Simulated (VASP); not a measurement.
# Sr2Ge2As (P-3m1) in VASP: further runs

Runs on Sr2Ge2As. Level: PBE. Tasks: single point, relaxation of cell and atoms.

All numbers are computed with VASP 6.6.1; they aren't measurements. Logs are shortened: lines on timing, memory, paths and dates and some standing lists are left out, and cuts for length are marked.

### 1 The cell of the first run

The structure is trigonal, space group P-3m1 (No. 164). Conventional cell: a = 5.031 Å, b = 5.031 Å, c = 7.946 Å, α = 90.00°, β = 90.00°, γ = 120.00°. Within 4.1 Å of Sr (site symmetry 3m) lie 3 Ge at 3.15 Å and 3 As at 3.31 Å. Ge (site symmetry 3m) has 1 Ge at 2.31 Å and 1 As at 2.82 Å within 3.0 Å. As (site symmetry -3m) has 2 Ge at 2.82 Å and 6 Sr at 3.31 Å within 3.7 Å.

The cell was generated, and may not be a known phase.

### 2 Single point, PBE

File INCAR:

```
ALGO = Normal ; EDIFF = 1E-6
ENCUT = 520 ; GGA = PE
ISIF = 2 ; ISMEAR = 0
LASPH = True ; LCHARG = False
LREAL = False ; LWAVE = False
NBANDS = 34 ; NELM = 80
PREC = Accurate ; SIGMA = 0.1
```

File KPOINTS:

```
k-points
0
Gamma
  6 6 4
```

File POSCAR:

```
Sr2Ge2As
1.0
    5.0308153372      0.0000000000      0.0000000000
   -2.5154076686      4.3568138837      0.0000000000
    0.0000000000      0.0000000000      7.9457964366
Sr Ge As
2 2 1
Direct
    0.3333333333      0.6666666667      0.7005054585
    0.6666666667      0.3333333333      0.2994945415
    0.0000000000      0.0000000000      0.1451830756
    0.0000000000      0.0000000000      0.8548169244
    0.0000000000      0.0000000000      0.5000000000
```

Potentials or basis: VASP PAW PBE potentials, release 64 (Sr_sv, Ge_d, As).

The run is started by

```console
cat potpaw_PBE.64/Sr_sv/POTCAR potpaw_PBE.64/Ge_d/POTCAR potpaw_PBE.64/As/POTCAR > POTCAR
mpirun -np 1 vasp_std > vasp.out
```

OUTCAR:

```text
EDIFF = 1E-6
   ENCUT = 520
   GGA = PE
   ISIF = 2
   ISMEAR = 0
   LASPH = True
   LREAL = False
   NELM = 80
   PREC = Accurate

 ion  position               nearest neighbor table
   1  0.333  0.667  0.701-   4 3.15   4 3.15   4 3.15   5 3.31   5 3.31   5 3.31   2 4.31   2 4.31
                             2 4.31
   2  0.667  0.333  0.299-   3 3.15   3 3.15   3 3.15   5 3.31   5 3.31   5 3.31   1 4.31   1 4.31
                             1 4.31
   3  0.000  0.000  0.145-   4 2.31   5 2.82   2 3.15   2 3.15   2 3.15
   4  0.000  0.000  0.855-   3 2.31   5 2.82   1 3.15   1 3.15   1 3.15
   5  0.000  0.000  0.500-   3 2.82   4 2.82   1 3.31   2 3.31   1 3.31   2 3.31   2 3.31   1 3.31

  LATTYP: Found a hexagonal cell.
 ALAT       =     5.0308153372
 C/A-ratio  =     1.5794251834

  Lattice vectors:

 A1 = (   5.0308153372,   0.0000000000,   0.0000000000)
 A2 = (  -2.5154076686,   4.3568138837,   0.0000000000)
 A3 = (   0.0000000000,   0.0000000000,   7.9457964366)

Analysis of symmetry for initial positions (statically):
=====================================================================
 Subroutine PRICEL returns:
 Original cell was already a primitive cell.

 Routine SETGRP: Setting up the symmetry group for a
 hexagonal supercell.

 Subroutine GETGRP returns: Found 12 space group operations
 (whereof 12 operations were pure point group operations)
 out of a pool of 24 trial point group operations.

The static configuration has the point symmetry D_3d.

Analysis of symmetry for dynamics (positions and initial velocities):
=====================================================================
 Subroutine PRICEL returns:
 Original cell was already a primitive cell.

 Routine SETGRP: Setting up the symmetry group for a
 hexagonal supercell.

 Subroutine GETGRP returns: Found 12 space group operations
 (whereof 12 operations were pure point group operations)
 out of a pool of 24 trial point group operations.

The dynamic configuration has the point symmetry D_3d.

 Subroutine INISYM returns: Found 12 space group operations
 (whereof 12 operations are pure point group operations),
 and found     1 'primitive' translations

----------------------------------------------------------------------------------------

                                     Primitive cell
[... 95 lines left out ...]
   NELM   =     80;   NELMIN=  2; NELMDL= -5     # of ELM steps
   EDIFF  = 0.1E-05   stopping-criterion for ELM
   LREAL  =      F    real-space projection
   EDIFFG = 0.1E-04   stopping-criterion for IOM
   NSW    =      0    number of steps for IOM
   IBRION =     -1    ionic relax: 0-MD 1-quasi-New 2-CG
   NFREE  =      0    steps in history (QN), initial steepest desc. (CG)
   ISIF   =      2    stress and relaxation
   ISYM   =      2    0-nonsym 1-usesym 2-fastsym
   POTIM  = 0.5000    time-step for ionic-motion
   TEBEG  =    0.0;   TEEND  =   0.0 temperature during run
   PSTRESS=    0.0 pullay stress
   NELECT =      53.0000    total number of electrons
   NUPDOWN=      -1.0000    fix difference up-down
   EMIN   =  10.00;   EMAX   =-10.00  energy-range for DOS
   EFERMI =   0.00;   METHOD = LEGACY
   ISMEAR =     0;   SIGMA  =   0.10  broadening in eV -4-tet -1-fermi 0-gaus
   EFERMI_NEDOS =   21; number of points for ismear=-14 and -15
   IALGO  =     38    algorithm
   IMIX   =      4    mixing-type and parameters
     AMIX     =   0.40;   BMIX     =  1.00
     AMIX_MAG =   1.60;   BMIX_MAG =  1.00
  volume/ion in A,a.u.               =      34.83       235.06
  Fermi-wavevector in a.u.,A,eV,Ry     =   1.101164  2.080897 16.497898  1.212561
  Thomas-Fermi vector in A             =   2.237586
   LORBIT       =      0    0 simple, 1 ext, 2 COOP (PROOUT), +10 PAW based schemes
   GGA     = PE    functional components
   LHFCALC =     F    Hartree Fock is set to
   AEXX    =    0.0000 exact exchange contribution
   IVDW    =     0    specifies the selected vdW correction
   LEPSILON=     F    determine dielectric tensor
   LRPA    =     F    only Hartree local field effects (RPA)
 non-spin polarized calculation
 Gauss-broadening in eV      SIGMA  =   0.10
  energy-cutoff  :      520.00
  volume of cell :      174.16
 maximum number of plane-waves:      4728
 NGX is ok and might be reduce to    40

 number of electron      53.0000027 magnetization

 Free energy of the ion-electron system (eV)
  ---------------------------------------------------
  ext. energy  EPLUGINS =         0.00000000
  ---------------------------------------------------
  free energy    TOTEN  =       -18.70032694 eV

  energy without entropy =      -18.69368148  energy(sigma->0) =      -18.69700421

 E-fermi :   2.4454     XC(G=0):  -8.2351

 val. band max:        2.3505308968   @ k =   0.1667   0.0000   0.0000
 cond. band min:       2.4949598358   @ k =   0.5000   0.0000   0.2500
 fundamental gap:      0.1444289390
 Fermi energy:         2.4453759806

 k-point     1 :       0.0000    0.0000    0.0000
  band No.  band energies     occupation
      1     -33.5388      2.00000
      2     -33.5322      2.00000
      3     -22.0231      2.00000
      4     -21.8809      2.00000
      5     -21.8809      2.00000
      6     -21.8247      2.00000
[... 877 lines left out ...]
     33       5.6251      0.00000
     34       6.0175      0.00000

------------------------ aborting loop because EDIFF is reached ----------------------------------------

  FORCE on cell =-STRESS in cart. coord.  units (eV):
  Direction    XX          YY          ZZ          XY          YZ          ZX
  --------------------------------------------------------------------------------------
  -------------------------------------------------------------------------------------
  Total        0.0592156      0.0592156      0.0162740      0.0000000      0.0000000      0.0000000
  in kB        0.5447558      0.5447558      0.1497136      0.0000000      0.0000000      0.0000000
  external PRESSURE =       0.4130751 kB  Pullay stress =       0.0000000 kB

 VOLUME and BASIS-vectors are now :
 -----------------------------------------------------------------------------
  energy-cutoff  :      520.00
  volume of cell :      174.16
      direct lattice vectors                 reciprocal lattice vectors
     5.030815337  0.000000000  0.000000000     0.198774937  0.114762763  0.000000000
    -2.515407669  4.356813884  0.000000000     0.000000000  0.229525526  0.000000000
     0.000000000  0.000000000  7.945796437     0.000000000  0.000000000  0.125852708

 POSITION                                       TOTAL-FORCE (eV/Angst)
 -----------------------------------------------------------------------------------
     -0.00000      2.90454      5.56607         0.000000     -0.000000     -0.004175
      2.51541      1.45227      2.37972        -0.000000     -0.000000      0.004175
      0.00000      0.00000      1.15360         0.000000      0.000000     -0.013006
      0.00000      0.00000      6.79220        -0.000000      0.000000      0.013006
      0.00000      0.00000      3.97290        -0.000000     -0.000000      0.000000
 -----------------------------------------------------------------------------------
    total drift:                                0.000000     -0.000000      0.000000

  FREE ENERGIE OF THE ION-ELECTRON SYSTEM (eV)
  ---------------------------------------------------
  free  energy   TOTEN  =       -18.7003269394 eV

  energy  without entropy=      -18.6936814810  energy(sigma->0) =      -18.69700421
```

OSZICAR:

```text
N       E                     dE             d eps       ncg     rms          rms(c)
DAV:   1     0.521163251486E+03    0.52116E+03   -0.24641E+04  1934   0.247E+03
DAV:   2     0.656239877572E+02   -0.45554E+03   -0.44243E+03  1656   0.725E+02
DAV:   3    -0.118298272791E+02   -0.77454E+02   -0.76503E+02  1950   0.181E+02
DAV:   4    -0.190004555137E+02   -0.71706E+01   -0.71430E+01  2680   0.520E+01
DAV:   5    -0.192350532256E+02   -0.23460E+00   -0.23444E+00  2288   0.876E+00    0.192E+01
DAV:   6    -0.187719190285E+02    0.46313E+00   -0.86196E-01  2302   0.355E+00    0.118E+01
DAV:   7    -0.187052638184E+02    0.66655E-01   -0.97297E-01  2256   0.375E+00    0.106E+00
DAV:   8    -0.186983289947E+02    0.69348E-02   -0.13687E-01  2290   0.139E+00    0.442E-01
DAV:   9    -0.186994535697E+02   -0.11246E-02   -0.11026E-02  2360   0.519E-01    0.176E-01
DAV:  10    -0.187001517686E+02   -0.69820E-03   -0.12097E-03  2028   0.137E-01    0.531E-02
DAV:  11    -0.187002773347E+02   -0.12557E-03   -0.13785E-04  2428   0.551E-02    0.276E-02
DAV:  12    -0.187003223928E+02   -0.45058E-04   -0.94089E-05  2108   0.322E-02    0.147E-02
DAV:  13    -0.187003263813E+02   -0.39885E-05   -0.10525E-05  1680   0.162E-02    0.427E-03
DAV:  14    -0.187003269394E+02   -0.55812E-06   -0.18713E-06  1570   0.635E-03
   1 F= -.18700327E+02 E0= -.18697004E+02  d E =-.664546E-02
```

It took 2 min on 1 thread of Intel Xeon 6975P-C (Granite Rapids), shared host; peak memory 0.39 GiB.

What came out:

```
Free energy            : -18.7003 eV
Pressure               : 0.0 GPa
Largest force          : 0.013 eV/Å
Band gap on the k mesh : zero (an odd number of electrons rules out a gap without spin polarisation)
```

Forces in eV/Å, atoms in the order of the input:
```
Sr   0.000  0.000 -0.004
Sr   0.000  0.000  0.004
Ge   0.000  0.000 -0.013
Ge   0.000  0.000  0.013
As   0.000  0.000  0.000
```

Levels at points of the mesh, in eV from the Fermi level:
| k point | band 22 | band 23 | band 24 | band 25 | band 26 | band 27 | band 28 | band 29 | band 30 | band 31 |
| --- | --- | --- | --- | --- | --- | --- | --- | --- | --- | --- |
| (0.00, 0.00, 0.00) | -2.15 | -2.15 | -1.00 | -0.59 | -0.43 | -0.43 | 0.15 | 0.15 | 0.63 | 2.74 |
| (0.50, 0.00, 0.00) | -3.34 | -1.92 | -1.48 | -1.04 | -0.83 | -0.50 | -0.49 | 0.72 | 1.21 | 2.90 |
| (0.00, 0.00, 0.50) | -3.95 | -1.93 | -1.93 | -1.26 | -1.26 | 1.07 | 1.25 | 1.25 | 1.81 | 2.99 |
| (0.50, 0.00, 0.50) | -3.64 | -2.97 | -2.43 | -1.81 | -1.26 | 0.60 | 0.87 | 1.09 | 2.35 | 2.99 |

Caveat: an odd number of electrons without spin polarisation forces a metal; a magnetic or distorted state may lie lower.

### 3 Single point, PBE

This run uses another cell than the first one, of 24.05 Å³/atom.

File INCAR:

```
SYSTEM = Sr2Ge2As
PREC = Accurate
ENCUT = 520
EDIFF = 1E-6
ISMEAR = 0
SIGMA = 0.1
LREAL = .FALSE.
LASPH = .TRUE.
NELM = 100
ALGO = Normal
ISIF = 2
LWAVE = .FALSE.
LCHARG = .TRUE.
GGA = PE
LELF = .TRUE.
LVHAR = .TRUE.
NBANDS = 34
```

File KPOINTS:

```
regular mesh
0
G
  6 6 4
  0 0 0
```

File POSCAR:

```
Sr2Ge2As
1.0
    4.7121713200      0.0000000000      0.0000000000
   -2.3560856600      4.0808600700      0.0000000000
    0.0000000000      0.0000000000      6.2539783900
Sr Ge As
2 2 1
Direct
    0.3333333300      0.6666666700      0.8144244800
    0.6666666700      0.3333333300      0.1855755200
    0.0000000000      0.0000000000      0.1715468500
    0.0000000000      0.0000000000      0.8284531500
    0.0000000000      0.0000000000      0.5000000000
```

Potentials or basis: VASP PAW PBE potentials, release 64 (Sr_sv, Ge_d, As).

The run is started by

```console
cat potpaw_PBE.64/Sr_sv/POTCAR potpaw_PBE.64/Ge_d/POTCAR potpaw_PBE.64/As/POTCAR > POTCAR
mpirun -np 1 vasp_std > vasp.out
```

OUTCAR:

```text
SYSTEM = Sr2Ge2As
   PREC = Accurate
   ENCUT = 520
   EDIFF = 1E-6
   ISMEAR = 0
   LREAL = .FALSE.
   LASPH = .TRUE.
   NELM = 100
   ISIF = 2
   GGA = PE

 ion  position               nearest neighbor table
   1  0.333  0.667  0.814-   4 2.72   4 2.72   4 2.72   5 3.36   5 3.36   5 3.36   3 3.52   3 3.52
                             3 3.52   2 3.58   2 3.58   2 3.58   2 4.78   2 4.78   2 4.78
   2  0.667  0.333  0.186-   3 2.72   3 2.72   3 2.72   5 3.36   5 3.36   5 3.36   4 3.52   4 3.52
                             4 3.52   1 3.58   1 3.58   1 3.58   1 4.78   1 4.78   1 4.78
   3  0.000  0.000  0.172-   5 2.05   4 2.15   2 2.72   2 2.72   2 2.72   1 3.52   1 3.52   1 3.52

   4  0.000  0.000  0.828-   5 2.05   3 2.15   1 2.72   1 2.72   1 2.72   2 3.52   2 3.52   2 3.52

   5  0.000  0.000  0.500-   3 2.05   4 2.05   1 3.36   2 3.36   1 3.36   2 3.36   2 3.36   1 3.36

  LATTYP: Found a hexagonal cell.
 ALAT       =     4.7121713200
 C/A-ratio  =     1.3271967349

  Lattice vectors:

 A1 = (   4.7121713200,   0.0000000000,   0.0000000000)
 A2 = (  -2.3560856600,   4.0808600700,   0.0000000000)
 A3 = (   0.0000000000,   0.0000000000,   6.2539783900)

Analysis of symmetry for initial positions (statically):
=====================================================================
 Subroutine PRICEL returns:
 Original cell was already a primitive cell.

 Routine SETGRP: Setting up the symmetry group for a
 hexagonal supercell.

 Subroutine GETGRP returns: Found 12 space group operations
 (whereof 12 operations were pure point group operations)
 out of a pool of 24 trial point group operations.

The static configuration has the point symmetry D_3d.

Analysis of symmetry for dynamics (positions and initial velocities):
=====================================================================
 Subroutine PRICEL returns:
 Original cell was already a primitive cell.
[... 131 lines left out ...]
   IMIX   =      4    mixing-type and parameters
     AMIX     =   0.40;   BMIX     =  1.00
     AMIX_MAG =   1.60;   BMIX_MAG =  1.00
  volume/ion in A,a.u.               =      24.05       162.31
  Fermi-wavevector in a.u.,A,eV,Ry     =   1.245825  2.354268 21.117332  1.552080
  Thomas-Fermi vector in A             =   2.380030
   LORBIT       =      0    0 simple, 1 ext, 2 COOP (PROOUT), +10 PAW based schemes
   GGA     = PE    functional components
   LHFCALC =     F    Hartree Fock is set to
   AEXX    =    0.0000 exact exchange contribution
   IVDW    =     0    specifies the selected vdW correction
   LEPSILON=     F    determine dielectric tensor
   LRPA    =     F    only Hartree local field effects (RPA)
 non-spin polarized calculation
 Gauss-broadening in eV      SIGMA  =   0.10
  energy-cutoff  :      520.00
  volume of cell :      120.26
 maximum number of plane-waves:      3264
 NGX is ok and might be reduce to    36

 number of electron      52.9999982 magnetization

 Free energy of the ion-electron system (eV)
  ---------------------------------------------------
  ext. energy  EPLUGINS =         0.00000000
  ---------------------------------------------------
  free energy    TOTEN  =       -13.12986665 eV

  energy without entropy =      -13.11938946  energy(sigma->0) =      -13.12462806

 E-fermi :   5.1046     XC(G=0):  -9.7006

 val. band max:        5.1024698967   @ k =   0.0000   0.0000   0.0000
 cond. band min:       5.1793051763   @ k =   0.3333   0.1667   0.0000
 fundamental gap:      0.0768352796
 Fermi energy:         5.1045896908

 k-point     1 :       0.0000    0.0000    0.0000
  band No.  band energies     occupation
      1     -30.4884      2.00000
      2     -30.4120      2.00000
      3     -20.3801      2.00000
      4     -20.0028      2.00000
      5     -20.0028      2.00000
      6     -19.7795      2.00000
[... 877 lines left out ...]
     33       8.4245      0.00000
     34       9.1253      0.00000

------------------------ aborting loop because EDIFF is reached ----------------------------------------

  FORCE on cell =-STRESS in cart. coord.  units (eV):
  Direction    XX          YY          ZZ          XY          YZ          ZX
  --------------------------------------------------------------------------------------
  -------------------------------------------------------------------------------------
  Total       14.9471323     14.9471323     40.9865118     -0.0000000      0.0000000      0.0000000
  in kB      199.1311998    199.1311998    546.0374000     -0.0000000      0.0000000      0.0000000
  external PRESSURE =     314.7665999 kB  Pullay stress =       0.0000000 kB

 VOLUME and BASIS-vectors are now :
 -----------------------------------------------------------------------------
  energy-cutoff  :      520.00
  volume of cell :      120.26
      direct lattice vectors                 reciprocal lattice vectors
     4.712171320  0.000000000  0.000000000     0.212216393  0.122523192  0.000000000
    -2.356085660  4.080860070  0.000000000     0.000000000  0.245046383  0.000000000
     0.000000000  0.000000000  6.253978390     0.000000000  0.000000000  0.159898218

 POSITION                                       TOTAL-FORCE (eV/Angst)
 -----------------------------------------------------------------------------------
     -0.00000      2.72057      5.09339         0.000000      0.000000     -1.316274
      2.35609      1.36029      1.16059        -0.000000      0.000000      1.316274
      0.00000      0.00000      1.07285         0.000000      0.000000     -3.527504
      0.00000      0.00000      5.18113         0.000000     -0.000000      3.527504
      0.00000      0.00000      3.12699         0.000000      0.000000      0.000000
 -----------------------------------------------------------------------------------
    total drift:                                0.000000     -0.000000      0.000000

  FREE ENERGIE OF THE ION-ELECTRON SYSTEM (eV)
  ---------------------------------------------------
  free  energy   TOTEN  =       -13.1298666514 eV

  energy  without entropy=      -13.1193894640  energy(sigma->0) =      -13.12462806
```

It took 97 s on 1 thread of Intel Xeon 6975P-C (Granite Rapids), shared host; peak memory 0.29 GiB.

Results:

```
Free energy            : -13.1299 eV
Pressure               : 31.5 GPa
Largest force          : 3.528 eV/Å
Band gap on the k mesh : zero (an odd number of electrons rules out a gap without spin polarisation)
```

Forces on the atoms (eV/Å):
```
Sr   0.000  0.000 -1.316
Sr   0.000  0.000  1.316
Ge   0.000  0.000 -3.528
Ge   0.000  0.000  3.528
As   0.000  0.000  0.000
```

Caveat: the stress differs along the axes, from 20 to 55 GPa; an odd number of electrons without spin polarisation forces a metal; a magnetic or distorted state may lie lower.

(Continued in part 2 of 2.)

The gap in the log of VASP goes by the Fermi energy; the results here count the filled bands.